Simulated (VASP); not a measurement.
# K2S (Fm-3m) in VASP: band structure with LAK

Aim: the band structure of K2S with LAK.

Program: VASP 6.6.1. These are calculated values, not measurements. Logs are shortened: lines on timing, memory, paths and dates and some standing lists are left out, and cuts for length are marked.

**1. The cell of the first run**

It takes space group Fm-3m (No. 225, cubic). The conventional cell has a = 7.414 Å, b = 7.414 Å, c = 7.414 Å, α = 90.00°, β = 90.00°, γ = 90.00°. K (site symmetry -43m) has 4 S at 3.21 Å and 6 K at 3.71 Å within 4.2 Å. Within 4.2 Å of S (site symmetry m-3m) lie 8 K at 3.21 Å.

**2. Band structure, LAK**

Contents of INCAR:

```
SYSTEM = K2S
METAGGA  = LAK            ! meta-GGA
ISMEAR   = 0              ! smearing method
SIGMA    = 0.03           ! smearing width, eV
LWAVE    = .FALSE.        ! write WAVECAR
LCHARG   = .FALSE.        ! write CHGCAR
NBANDS   = 25             ! bands
PREC     = Accurate       ! precision mode
LASPH    = .TRUE.         ! aspherical terms in the spheres
LREAL    = .FALSE.        ! projectors in reciprocal space
ALGO     = Normal         ! electronic algorithm
EDIFF    = 1E-7           ! SCF threshold, eV
NELM     = 120            ! most SCF steps
GGA_COMPAT= .FALSE.      
ENCUT    = 520            ! plane-wave cutoff, eV
EFERMI   = MIDGAP       
LMIXTAU  = .TRUE.
```

Contents of KPOINTS:

```
Automatic mesh
0
Gamma
  8 8 8
  0 0 0
```

Contents of KPOINTS_OPT:

```
path GXWKGLUWLK,UX
32
line-mode
reciprocal
 0.0000000000  0.0000000000  0.0000000000  G
 0.5000000000  0.0000000000  0.5000000000  X

 0.5000000000  0.0000000000  0.5000000000  X
 0.5000000000  0.2500000000  0.7500000000  W

 0.5000000000  0.2500000000  0.7500000000  W
 0.3750000000  0.3750000000  0.7500000000  K

 0.3750000000  0.3750000000  0.7500000000  K
 0.0000000000  0.0000000000  0.0000000000  G

 0.0000000000  0.0000000000  0.0000000000  G
 0.5000000000  0.5000000000  0.5000000000  L

 0.5000000000  0.5000000000  0.5000000000  L
 0.6250000000  0.2500000000  0.6250000000  U

 0.6250000000  0.2500000000  0.6250000000  U
 0.5000000000  0.2500000000  0.7500000000  W

 0.5000000000  0.2500000000  0.7500000000  W
 0.5000000000  0.5000000000  0.5000000000  L

 0.5000000000  0.5000000000  0.5000000000  L
 0.3750000000  0.3750000000  0.7500000000  K

 0.6250000000  0.2500000000  0.6250000000  U
 0.5000000000  0.0000000000  0.5000000000  X
```

Contents of POSCAR:

```
K2S
1.0
    0.0000000000      3.7069394613      3.7069394613
    3.7069394613      0.0000000000      3.7069394613
    3.7069394613      3.7069394613      0.0000000000
K S
2 1
Direct
    0.2500000000      0.2500000000      0.2500000000
    0.7500000000      0.7500000000      0.7500000000
    0.0000000000      0.0000000000      0.0000000000
```

Potentials or basis: VASP PAW PBE potentials, release 64 (K_sv, S).

On the command line:

```console
> cat potpaw_PBE.64/K_sv/POTCAR potpaw_PBE.64/S/POTCAR > POTCAR
> mpirun -np 1 vasp_std > vasp.out
```

OUTCAR:

```text
SYSTEM = K2S
   METAGGA = LAK
   ISMEAR = 0
   PREC = Accurate
   LASPH = .TRUE.
   LREAL = .FALSE.
   EDIFF = 1E-7
   NELM = 120
   ENCUT = 520
   EFERMI = MIDGAP

 ion  position               nearest neighbor table
   1  0.250  0.250  0.250-   3 3.21   3 3.21   3 3.21   3 3.21   2 3.71   2 3.71   2 3.71   2 3.71
                             2 3.71   2 3.71
   2  0.750  0.750  0.750-   3 3.21   3 3.21   3 3.21   3 3.21   1 3.71   1 3.71   1 3.71   1 3.71
                             1 3.71   1 3.71
   3  0.000  0.000  0.000-   1 3.21   2 3.21   2 3.21   2 3.21   2 3.21   1 3.21   1 3.21   1 3.21

  LATTYP: Found a face centered cubic cell.
 ALAT       =     7.4138789226

  Lattice vectors:

 A1 = (   0.0000000000,   3.7069394613,   3.7069394613)
 A2 = (   3.7069394613,   0.0000000000,   3.7069394613)
 A3 = (   3.7069394613,   3.7069394613,   0.0000000000)

Analysis of symmetry for initial positions (statically):
=====================================================================
 Subroutine PRICEL returns:
 Original cell was already a primitive cell.

 Routine SETGRP: Setting up the symmetry group for a
 face centered cubic supercell.

 Subroutine GETGRP returns: Found 48 space group operations
 (whereof 48 operations were pure point group operations)
 out of a pool of 48 trial point group operations.

The static configuration has the point symmetry O_h .

Analysis of symmetry for dynamics (positions and initial velocities):
=====================================================================
 Subroutine PRICEL returns:
 Original cell was already a primitive cell.

 Routine SETGRP: Setting up the symmetry group for a
 face centered cubic supercell.

 Subroutine GETGRP returns: Found 48 space group operations
 (whereof 48 operations were pure point group operations)
 out of a pool of 48 trial point group operations.

The dynamic configuration has the point symmetry O_h .

 Subroutine INISYM returns: Found 48 space group operations
 (whereof 48 operations are pure point group operations),
 and found     1 'primitive' translations

----------------------------------------------------------------------------------------

                                     Primitive cell

  volume of cell :     101.8771

  direct lattice vectors                    reciprocal lattice vectors
     0.000000000  3.706939461  3.706939461    -0.134882160  0.134882160  0.134882160
     3.706939461  0.000000000  3.706939461     0.134882160 -0.134882160  0.134882160
     3.706939461  3.706939461  0.000000000     0.134882160  0.134882160 -0.134882160

  length of vectors
     5.242404061  5.242404061  5.242404061     0.233622753  0.233622753  0.233622753

  position of ions in fractional coordinates (direct lattice)
     0.250000000  0.250000000  0.250000000
     0.750000000  0.750000000  0.750000000
     0.000000000  0.000000000  0.000000000

  ion indices of the primitive-cell ions
   primitive index   ion index
                 1           1
                 2           2
                 3           3

----------------------------------------------------------------------------------------

 KPOINTS: Automatic mesh

Automatic generation of k-mesh.
 Grid dimensions read from file:
 generate k-points for:    8    8    8

 Generating k-lattice:

  Cartesian coordinates                     Fractional coordinates (reciprocal lattice)
    -0.016860270  0.016860270  0.016860270     0.125000000  0.000000000  0.000000000
     0.016860270 -0.016860270  0.016860270     0.000000000  0.125000000  0.000000000
     0.016860270  0.016860270 -0.016860270     0.000000000  0.000000000  0.125000000

  Length of vectors
     0.029202844  0.029202844  0.029202844

  Shift w.r.t. Gamma in fractional coordinates (k-lattice)
     0.000000000  0.000000000  0.000000000

 Subroutine IBZKPT returns following result:
 ===========================================

 Found     29 irreducible k-points:

 Following reciprocal coordinates:
            Coordinates               Weight
  0.000000  0.000000  0.000000      1.000000
  0.125000  0.000000  0.000000      8.000000
  0.250000  0.000000  0.000000      8.000000
  0.375000  0.000000  0.000000      8.000000
  0.500000  0.000000  0.000000      4.000000
  0.125000  0.125000  0.000000      6.000000
[... 16 lines left out ...]
  0.500000  0.250000  0.125000     48.000000
 -0.375000  0.250000  0.125000     24.000000
 [... further k-points ...]
   k-points           NKPTS =     29   k-points in BZ     NKDIM =     29   number of bands    NBANDS=     25
   number of dos      NEDOS =    301   number of ions     NIONS =      3
   total plane-waves  NPLWV =  64000
   dimension x,y,z NGX =    40 NGY =   40 NGZ =   40
   dimension x,y,z NGXF=    80 NGYF=   80 NGZF=   80
   ions per type =               2   1
   NGX,Y,Z   is equivalent  to a cutoff of  12.68, 12.68, 12.68 a.u.
   NGXF,Y,Z  is equivalent  to a cutoff of  25.37, 25.37, 25.37 a.u.
 SYSTEM =  K2S
   PREC   = accura    normal or accurate (medium, high low for compatibility)
   ISTART =      0    job   : 0-new  1-cont  2-samecut
   ICHARG =      2    charge: 1-file 2-atom 10-const
   ISPIN  =      1    spin polarized calculation?
   LNONCOLLINEAR =      F non collinear calculations
   LSORBIT =      F    spin-orbit coupling
   LASPH  =      T    aspherical Exc in radial PAW
   ENCUT  =  520.0 eV  38.22 Ry    6.18 a.u.   9.75  9.75  9.75*2*pi/ulx,y,z
   NELM   =    120;   NELMIN=  2; NELMDL= -5     # of ELM steps
   EDIFF  = 0.1E-06   stopping-criterion for ELM
   LREAL  =      F    real-space projection
   EDIFFG = 0.1E-05   stopping-criterion for IOM
   NSW    =      0    number of steps for IOM
   IBRION =     -1    ionic relax: 0-MD 1-quasi-New 2-CG
   NFREE  =      0    steps in history (QN), initial steepest desc. (CG)
   ISIF   =      2    stress and relaxation
   ISYM   =      2    0-nonsym 1-usesym 2-fastsym
   POTIM  = 0.5000    time-step for ionic-motion
   TEBEG  =    0.0;   TEEND  =   0.0 temperature during run

   SCALEE = 1.0000    scale energy and forces
   PSTRESS=    0.0 pullay stress
   NELECT =      24.0000    total number of electrons
   NUPDOWN=      -1.0000    fix difference up-down
   EMIN   =  10.00;   EMAX   =-10.00  energy-range for DOS
   EFERMI =   0.00;   METHOD = MIDGAP
   ISMEAR =     0;   SIGMA  =   0.03  broadening in eV -4-tet -1-fermi 0-gaus
   EFERMI_NEDOS =   21; number of points for ismear=-14 and -15
   IALGO  =     38    algorithm
   IMIX   =      4    mixing-type and parameters
     AMIX     =   0.40;   BMIX     =  1.00
     AMIX_MAG =   1.60;   BMIX_MAG =  1.00
  volume/ion in A,a.u.               =      33.96       229.17
  Fermi-wavevector in a.u.,A,eV,Ry     =   1.011082  1.910668 13.909059  1.022287
  Thomas-Fermi vector in A             =   2.144110
   LORBIT       =      0    0 simple, 1 ext, 2 COOP (PROOUT), +10 PAW based schemes
   METAGGA = LAK    functional components
   LHFCALC =     F    Hartree Fock is set to
   AEXX    =    0.0000 exact exchange contribution
   IVDW    =     0    specifies the selected vdW correction
   LEPSILON=     F    determine dielectric tensor
   LRPA    =     F    only Hartree local field effects (RPA)

   CSHIFT  =0.1000    complex shift for real part using Kramers Kronig

   OMEGAMAX=  -1.0    maximum frequency
 non-spin polarized calculation
 Gauss-broadening in eV      SIGMA  =   0.03
  energy-cutoff  :      520.00
  volume of cell :      101.88
 maximum number of plane-waves:      2778
   NGX = 19   NGY = 19   NGZ = 19

 number of electron      23.9999997 magnetization

 Free energy of the ion-electron system (eV)
  ---------------------------------------------------
  ext. energy  EPLUGINS =         0.00000000
  ---------------------------------------------------
  free energy    TOTEN  =        -1.35443375 eV

  energy without entropy =       -1.35443375  energy(sigma->0) =       -1.35443375

 E-fermi :   0.7007     XC(G=0):  -7.8174

 val. band max:       -0.6415193969   @ k =   0.5000   0.5000   0.0000
 cond. band min:       2.0429776383   @ k =   0.0000   0.0000   0.0000
 fundamental gap:      2.6844970352
 Fermi energy:         0.7007291207

 k-point     1 :       0.0000    0.0000    0.0000
  band No.  band energies     occupation
      1     -31.4912      2.00000
      2     -31.4143      2.00000
      3     -14.0219      2.00000
      4     -14.0219      2.00000
      5     -14.0219      2.00000
      6     -13.7919      2.00000
[... 16 lines left out ...]
     23      10.3129      0.00000
     24      10.3129      0.00000

 k-point     2 :       0.1250    0.0000    0.0000
  band No.  band energies     occupation
      1     -31.4881      2.00000
      2     -31.4171      2.00000
      3     -14.0184      2.00000
      4     -14.0143      2.00000
      5     -14.0143      2.00000
      6     -13.8176      2.00000
[... 16 lines left out ...]
     23      10.1727      0.00000
     24      10.3719      0.00000

 k-point     3 :       0.2500    0.0000    0.0000
  band No.  band energies     occupation
      1     -31.4794      2.00000
      2     -31.4251      2.00000
      3     -14.0125      2.00000
      4     -13.9921      2.00000
      5     -13.9921      2.00000
      6     -13.8747      2.00000
[... 16 lines left out ...]
     23       9.9199      0.00000
     24      10.4475      0.00000

 k-point     4 :       0.3750    0.0000    0.0000
  band No.  band energies     occupation
      1     -31.4666      2.00000
      2     -31.4373      2.00000
      3     -14.0147      2.00000
      4     -13.9577      2.00000
      5     -13.9577      2.00000
      6     -13.9205      2.00000
[... 16 lines left out ...]
     23       9.8586      0.00000
     24       9.9566      0.00000

 k-point     5 :       0.5000    0.0000    0.0000
  band No.  band energies     occupation
      1     -31.4519      2.00000
      2     -31.4518      2.00000
      3     -14.0209      2.00000
      4     -13.9334      2.00000
      5     -13.9192      2.00000
      6     -13.9192      2.00000
[... 16 lines left out ...]
     23       9.9212      0.00000
     24       9.9212      0.00000

 k-point     6 :       0.1250    0.1250    0.0000
  band No.  band energies     occupation
      1     -31.4872      2.00000
      2     -31.4179      2.00000
      3     -14.0307      2.00000
      4     -14.0307      2.00000
      5     -13.9798      2.00000
      6     -13.8615      2.00000
[... 16 lines left out ...]
     23      10.2287      0.00000
     24      10.2850      0.00000
[... 379 lines left out ...]
 k-point    21 :       0.5000    0.5000    0.0000
  band No.  band energies     occupation
      1     -31.4641      2.00000
      2     -31.4387      2.00000
      3     -14.2292      2.00000
      4     -14.0813      2.00000
      5     -14.0813      2.00000
      6     -13.7563      2.00000
[... 16 lines left out ...]
     23      10.6306      0.00000
     24      11.1314      0.00000

 k-point    22 :       0.3750    0.2500    0.1250
  band No.  band energies     occupation
      1     -31.4738      2.00000
      2     -31.4302      2.00000
      3     -14.0749      2.00000
      4     -14.0080      2.00000
      5     -14.0025      2.00000
      6     -13.8829      2.00000
[... 16 lines left out ...]
     23       9.9233      0.00000
     24      10.6400      0.00000

 k-point    23 :       0.5000    0.2500    0.1250
  band No.  band energies     occupation
      1     -31.4635      2.00000
      2     -31.4399      2.00000
      3     -14.1163      2.00000
      4     -14.0415      2.00000
      5     -13.9708      2.00000
      6     -13.8763      2.00000
[... 16 lines left out ...]
     23       9.9556      0.00000
     24      10.2659      0.00000

 k-point    24 :      -0.3750    0.2500    0.1250
  band No.  band energies     occupation
      1     -31.4516      2.00000
      2     -31.4516      2.00000
      3     -14.1353      2.00000
      4     -14.0516      2.00000
      5     -13.9281      2.00000
      6     -13.9230      2.00000
[... 16 lines left out ...]
     23       9.6531      0.00000
     24      10.0086      0.00000

 [... further k-points ...]

 [bands above 24 left out]

------------------------ aborting loop because EDIFF is reached ----------------------------------------

  FORCE on cell =-STRESS in cart. coord.  units (eV):
  Direction    XX          YY          ZZ          XY          YZ          ZX
  --------------------------------------------------------------------------------------
  -------------------------------------------------------------------------------------
  Total       -0.1811963     -0.1811963     -0.1811963      0.0000000      0.0000000      0.0000000
  in kB       -2.8495976     -2.8495976     -2.8495976      0.0000000      0.0000000      0.0000000
  external PRESSURE =      -2.8495976 kB  Pullay stress =       0.0000000 kB

 VOLUME and BASIS-vectors are now :
 -----------------------------------------------------------------------------
  energy-cutoff  :      520.00
  volume of cell :      101.88
      direct lattice vectors                 reciprocal lattice vectors
     0.000000000  3.706939461  3.706939461    -0.134882160  0.134882160  0.134882160
     3.706939461  0.000000000  3.706939461     0.134882160 -0.134882160  0.134882160
     3.706939461  3.706939461  0.000000000     0.134882160  0.134882160 -0.134882160

 POSITION                                       TOTAL-FORCE (eV/Angst)
 -----------------------------------------------------------------------------------
      1.85347      1.85347      1.85347        -0.000000     -0.000000     -0.000000
      5.56041      5.56041      5.56041         0.000000      0.000000      0.000000
      0.00000      0.00000      0.00000         0.000000      0.000000     -0.000000
 -----------------------------------------------------------------------------------
    total drift:                               -0.000000     -0.000000      0.000000

  FREE ENERGIE OF THE ION-ELECTRON SYSTEM (eV)
  ---------------------------------------------------
  free  energy   TOTEN  =        -1.3544337527 eV

  energy  without entropy=       -1.3544337527  energy(sigma->0) =       -1.35443375
```

Wall time 17 min (1 thread of Intel Xeon 6975P-C (Granite Rapids), shared host); peak memory 0.28 GiB.

Results:

```
Free energy             : -1.3544 eV
Pressure                : -0.3 GPa
Band gap on the k mesh  : 2.68 eV (least direct gap 2.87 eV)
Band gap along the path : 2.68 eV (least direct gap 2.87 eV)
```

Levels at the corners of the path, in eV from the valence-band top:
```
point  band 8  band 9  band 10  band 11  band 12  band 13  band 14  band 15  band 16  band 17
    Γ  -13.15  -10.22    -0.19    -0.19    -0.19     2.68     6.00     6.00     7.88     7.88
    X  -13.08   -9.97    -0.70     0.00     0.00     3.62     5.90     7.05     7.23     7.99
    X  -13.08   -9.97    -0.70     0.00     0.00     3.62     5.90     7.05     7.23     7.99
    W  -13.10   -9.97    -0.36    -0.36    -0.02     3.84     6.31     6.31     7.09     7.83
    W  -13.10   -9.97    -0.36    -0.36    -0.02     3.84     6.31     6.31     7.09     7.83
    K  -13.09   -9.98    -0.52    -0.20    -0.01     3.85     6.02     6.80     7.10     7.38
    K  -13.09   -9.98    -0.52    -0.20    -0.01     3.85     6.02     6.80     7.10     7.38
    Γ  -13.15  -10.22    -0.19    -0.19    -0.19     2.68     6.00     6.00     7.88     7.88
    Γ  -13.15  -10.22    -0.19    -0.19    -0.19     2.68     6.00     6.00     7.88     7.88
    L  -13.27  -10.02    -0.60    -0.06    -0.06     4.82     5.56     6.21     6.21     8.31
    L  -13.27  -10.02    -0.60    -0.06    -0.06     4.82     5.56     6.21     6.21     8.31
    U  -13.09   -9.98    -0.52    -0.20    -0.01     3.85     6.02     6.80     7.10     7.38
    U  -13.09   -9.98    -0.52    -0.20    -0.01     3.85     6.02     6.80     7.10     7.38
    W  -13.10   -9.97    -0.36    -0.36    -0.02     3.84     6.31     6.31     7.09     7.83
    W  -13.10   -9.97    -0.36    -0.36    -0.02     3.84     6.31     6.31     7.09     7.83
    L  -13.27  -10.02    -0.60    -0.06    -0.06     4.82     5.56     6.21     6.21     8.31
    L  -13.27  -10.02    -0.60    -0.06    -0.06     4.82     5.56     6.21     6.21     8.31
    K  -13.09   -9.98    -0.52    -0.20    -0.01     3.85     6.02     6.80     7.10     7.38
    U  -13.09   -9.98    -0.52    -0.20    -0.01     3.85     6.02     6.80     7.10     7.38
    X  -13.08   -9.97    -0.70     0.00     0.00     3.62     5.90     7.05     7.23     7.99
```

Caveat: the PAW data sets were made with another functional, which shifts forces and pressure a little.
